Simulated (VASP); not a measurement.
# Ge (I4_1/amd) in VASP: single point with PBEsol

Aim: the single point of Ge with PBEsol.

All numbers are computed with VASP 6.6.1; they aren't measurements. Logs are shortened: lines on timing, memory, paths and dates and some standing lists are left out, and cuts for length are marked.

### 1 The cell of the first run

Symmetry: I4_1/amd, No. 141, tetragonal system. Conventional cell: a = 4.080 Å, b = 4.080 Å, c = 5.658 Å, α = 90.00°, β = 90.00°, γ = 90.00°. Ge (site symmetry -4m2) has 4 Ge at 2.48 Å within 3.3 Å.

### 2 Single point, PBEsol (equal xx and yy strain of +2 %)

INCAR

```
ALGO = Normal ; EDIFF = 1E-7
ENCUT = 520 ; GGA = PS
ISIF = 2 ; ISMEAR = -1
LASPH = T ; LCHARG = F
LREAL = F ; LWAVE = F
NBANDS = 21 ; NELM = 80
PREC = Accurate ; SIGMA = 0.05
```

KPOINTS

```
k-points
0
Gamma
  11 11 11
```

POSCAR

```
Ge
1.0
    0.0000000000      2.8853454000      2.8287700000
    2.8853454000      0.0000000000      2.8287700000
    2.8853454000      2.8853454000      0.0000000000
Ge
2
Direct
    0.5000000000      0.5000000000      0.5000000000
    0.7500000000      0.7500000000      0.7500000000
```

Potentials or basis: VASP PAW PBE potentials, release 64 (Ge_d).

Run with:

```
$ cat potpaw_PBE.64/Ge_d/POTCAR > POTCAR
$ mpirun -np 1 vasp_std > vasp.out
```

OUTCAR:

```text
EDIFF = 1E-7
   ENCUT = 520
   GGA = PS
   ISIF = 2
   ISMEAR = -1
   LASPH = T
   LREAL = F
   NELM = 80
   PREC = Accurate

 ion  position               nearest neighbor table
   1  0.500  0.500  0.500-   2 2.48   2 2.48   2 2.48   2 2.48
   2  0.750  0.750  0.750-   1 2.48   1 2.48   1 2.48   1 2.48

  LATTYP: Found a body centered tetragonal cell.
 ALAT       =     4.0804945968
 C/A-ratio  =     1.3864838847

  Lattice vectors:

 A1 = (   0.0000000000,  -2.8853454000,  -2.8287700000)
 A2 = (   0.0000000000,   2.8853454000,  -2.8287700000)
 A3 = (   2.8853454000,   0.0000000000,   2.8287700000)

Analysis of symmetry for initial positions (statically):
=====================================================================
 Subroutine PRICEL returns:
 Original cell was already a primitive cell.

 Routine SETGRP: Setting up the symmetry group for a
 body centered tetragonal supercell.

 Subroutine GETGRP returns: Found 16 space group operations
 (whereof  8 operations were pure point group operations)
 out of a pool of 16 trial point group operations.

The static configuration has the point symmetry D_2d.
 The point group associated with its full space group is D_4h.

Analysis of symmetry for dynamics (positions and initial velocities):
=====================================================================
 Subroutine PRICEL returns:
 Original cell was already a primitive cell.

 Routine SETGRP: Setting up the symmetry group for a
 body centered tetragonal supercell.

 Subroutine GETGRP returns: Found 16 space group operations
 (whereof  8 operations were pure point group operations)
 out of a pool of 16 trial point group operations.

The dynamic configuration has the point symmetry D_2d.
 The point group associated with its full space group is D_4h.

 Subroutine INISYM returns: Found 16 space group operations
 (whereof  8 operations are pure point group operations),
 and found     1 'primitive' translations

----------------------------------------------------------------------------------------

                                     Primitive cell

  volume of cell :      47.1003

  direct lattice vectors                    reciprocal lattice vectors
     0.000000000  2.885345400  2.828770000    -0.173289479  0.173289479  0.176755268
     2.885345400  0.000000000  2.828770000     0.173289479 -0.173289479  0.176755268
     2.885345400  2.885345400  0.000000000     0.173289479  0.173289479 -0.176755268
[... 80 lines left out ...]
   LSORBIT =      F    spin-orbit coupling
   LASPH  =      T    aspherical Exc in radial PAW
   ENCUT  =  520.0 eV  38.22 Ry    6.18 a.u.   7.51  7.51  7.59*2*pi/ulx,y,z
   NELM   =     80;   NELMIN=  2; NELMDL= -5     # of ELM steps
   EDIFF  = 0.1E-06   stopping-criterion for ELM
   LREAL  =      F    real-space projection
   EDIFFG = 0.1E-05   stopping-criterion for IOM
   NSW    =      0    number of steps for IOM
   IBRION =     -1    ionic relax: 0-MD 1-quasi-New 2-CG
   NFREE  =      0    steps in history (QN), initial steepest desc. (CG)
   ISIF   =      2    stress and relaxation
   ISYM   =      2    0-nonsym 1-usesym 2-fastsym
   POTIM  = 0.5000    time-step for ionic-motion
   TEBEG  =    0.0;   TEEND  =   0.0 temperature during run
   PSTRESS=    0.0 pullay stress
   NELECT =      28.0000    total number of electrons
   NUPDOWN=      -1.0000    fix difference up-down
   EMIN   =  10.00;   EMAX   =-10.00  energy-range for DOS
   EFERMI =   0.00;   METHOD = LEGACY
   ISMEAR =    -1;   SIGMA  =   0.05  broadening in eV -4-tet -1-fermi 0-gaus
   EFERMI_NEDOS =   21; number of points for ismear=-14 and -15
   IALGO  =     38    algorithm
   IMIX   =      4    mixing-type and parameters
     AMIX     =   0.40;   BMIX     =  1.00
     AMIX_MAG =   1.60;   BMIX_MAG =  1.00
  volume/ion in A,a.u.               =      23.55       158.92
  Fermi-wavevector in a.u.,A,eV,Ry     =   1.376532  2.601269 25.780881  1.894841
  Thomas-Fermi vector in A             =   2.501768
   LORBIT       =      0    0 simple, 1 ext, 2 COOP (PROOUT), +10 PAW based schemes
   GGA     = PS    functional components
   LHFCALC =     F    Hartree Fock is set to
   AEXX    =    0.0000 exact exchange contribution
   IVDW    =     0    specifies the selected vdW correction
   LEPSILON=     F    determine dielectric tensor
   LRPA    =     F    only Hartree local field effects (RPA)
 non-spin polarized calculation
  energy-cutoff  :      520.00
  volume of cell :       47.10
 maximum number of plane-waves:      1293
 NGX is ok and might be reduce to    30

 number of electron      27.9999995 magnetization

 Free energy of the ion-electron system (eV)
  ---------------------------------------------------
  ext. energy  EPLUGINS =         0.00000000
  ---------------------------------------------------
  free energy    TOTEN  =        -9.86193679 eV

  energy without entropy =       -9.86094633  energy(sigma->0) =       -9.86144156

 E-fermi :   4.4540     XC(G=0):  -9.9435

 val. band max:        4.4367069271   @ k =   0.0000   0.0000   0.0000
 cond. band min:       4.5015756642   @ k =   0.4545  -0.0000   0.0000
 fundamental gap:      0.0648687372
 Fermi energy:         4.4539660102

 k-point     1 :       0.0000    0.0000    0.0000
  band No.  band energies     occupation
      1     -20.2292      2.00000
      2     -20.2251      2.00000
      3     -20.2251      2.00000
      4     -20.1934      2.00000
      5     -20.1923      2.00000
      6     -20.0041      2.00000
[... 565 lines left out ...]
     20      13.8477      0.00000
     21      13.8985      0.00000

 [... further k-points ...]

------------------------ aborting loop because EDIFF is reached ----------------------------------------

  FORCE on cell =-STRESS in cart. coord.  units (eV):
  Direction    XX          YY          ZZ          XY          YZ          ZX
  --------------------------------------------------------------------------------------
  -------------------------------------------------------------------------------------
  Total       -0.7014296     -0.7014296     -0.3193712      0.0000000     -0.0000000      0.0000000
  in kB      -23.8600538    -23.8600538    -10.8638320      0.0000000     -0.0000000      0.0000000
  external PRESSURE =     -19.5279799 kB  Pullay stress =       0.0000000 kB

 VOLUME and BASIS-vectors are now :
 -----------------------------------------------------------------------------
  energy-cutoff  :      520.00
  volume of cell :       47.10
      direct lattice vectors                 reciprocal lattice vectors
     0.000000000  2.885345400  2.828770000    -0.173289479  0.173289479  0.176755268
     2.885345400  0.000000000  2.828770000     0.173289479 -0.173289479  0.176755268
     2.885345400  2.885345400  0.000000000     0.173289479  0.173289479 -0.176755268

 POSITION                                       TOTAL-FORCE (eV/Angst)
 -----------------------------------------------------------------------------------
      2.88535      2.88535      2.82877        -0.000000     -0.000000      0.000000
      4.32802      4.32802      4.24315         0.000000      0.000000     -0.000000
 -----------------------------------------------------------------------------------
    total drift:                                0.000000     -0.000000     -0.000000

  FREE ENERGIE OF THE ION-ELECTRON SYSTEM (eV)
  ---------------------------------------------------
  free  energy   TOTEN  =        -9.8619367945 eV

  energy  without entropy=       -9.8609463311  energy(sigma->0) =       -9.86144156
```

OSZICAR:

```text
N       E                     dE             d eps       ncg     rms          rms(c)
DAV:   1     0.195572580808E+03    0.19557E+03   -0.14673E+04  6007   0.359E+03
DAV:   2     0.189512586363E+02   -0.17662E+03   -0.17082E+03  5307   0.633E+02
DAV:   3    -0.902639070647E+01   -0.27978E+02   -0.27800E+02  6072   0.145E+02
DAV:   4    -0.998156865885E+01   -0.95518E+00   -0.95462E+00  5990   0.315E+01
DAV:   5    -0.999731106078E+01   -0.15742E-01   -0.15742E-01  6017   0.453E+00    0.308E+00
DAV:   6    -0.990519600081E+01    0.92115E-01   -0.33689E-02  7133   0.229E+00    0.176E+00
DAV:   7    -0.986089923168E+01    0.44297E-01   -0.53412E-02  5767   0.238E+00    0.153E-01
DAV:   8    -0.986180237515E+01   -0.90314E-03   -0.62513E-03  6131   0.111E+00    0.499E-02
DAV:   9    -0.986191968320E+01   -0.11731E-03   -0.23414E-04  6187   0.215E-01    0.110E-02
DAV:  10    -0.986193615040E+01   -0.16467E-04   -0.21907E-05  6251   0.371E-02    0.543E-03
DAV:  11    -0.986193719426E+01   -0.10439E-05   -0.50167E-06  7220   0.349E-02    0.146E-03
DAV:  12    -0.986193682623E+01    0.36802E-06   -0.87762E-07  7169   0.178E-02    0.309E-04
DAV:  13    -0.986193679445E+01    0.31778E-07   -0.18586E-08  3736   0.138E-03
   1 F= -.98619368E+01 E0= -.98614416E+01  d E =-.990463E-03
```

stdout:

```text
POSCAR found type information on POSCAR Ge
 POSCAR found :  1 types and       2 ions
 scaLAPACK will be used
 -----------------------------------------------------------------------------
|                                                                             |
|                                                                             |
|     You enforced a specific xc type in the INCAR file but a different       |
|     I HOPE YOU KNOW WHAT YOU ARE DOING!                                     |
|                                                                             |
 -----------------------------------------------------------------------------

 LDA part: xc-table for (Slater+PW92), standard interpolation
 POSCAR, INCAR and KPOINTS ok, starting setup
 FFT: planning ... GRIDC
 FFT: planning ... GRID_SOFT
 FFT: planning ... GRID
 WAVECAR not read
 entering main loop
```

Wall time 85 s (1 thread of Intel Xeon Platinum 8488C (Sapphire Rapids), shared host); peak memory 0.23 GiB.

What came out:

```yaml
Free_energy: -9.8619 eV
Pressure: -2.0 GPa
Band_gap_on_the_k_mesh: 0.06 eV (least direct gap 0.15 eV)
```

Stress tensor (GPa, compression positive):
```
-2.39  0.00  0.00
 0.00 -2.39  0.00
 0.00  0.00 -1.09
```

Levels at points of the mesh, in eV from the valence-band top:
```tsv
k point	band 11	band 12	band 13	band 14	band 15	band 16	band 17	band 18
(0.00, 0.00, 0.00)	-12.45	-0.32	0.00	0.00	0.15	2.50	2.60	2.60
```

Caveat: the cell differs from its parent crystal (equal xx and yy strain of +2 %); the PAW data sets were made with another functional, which shifts forces and pressure a little. A k mesh can miss the band edges.
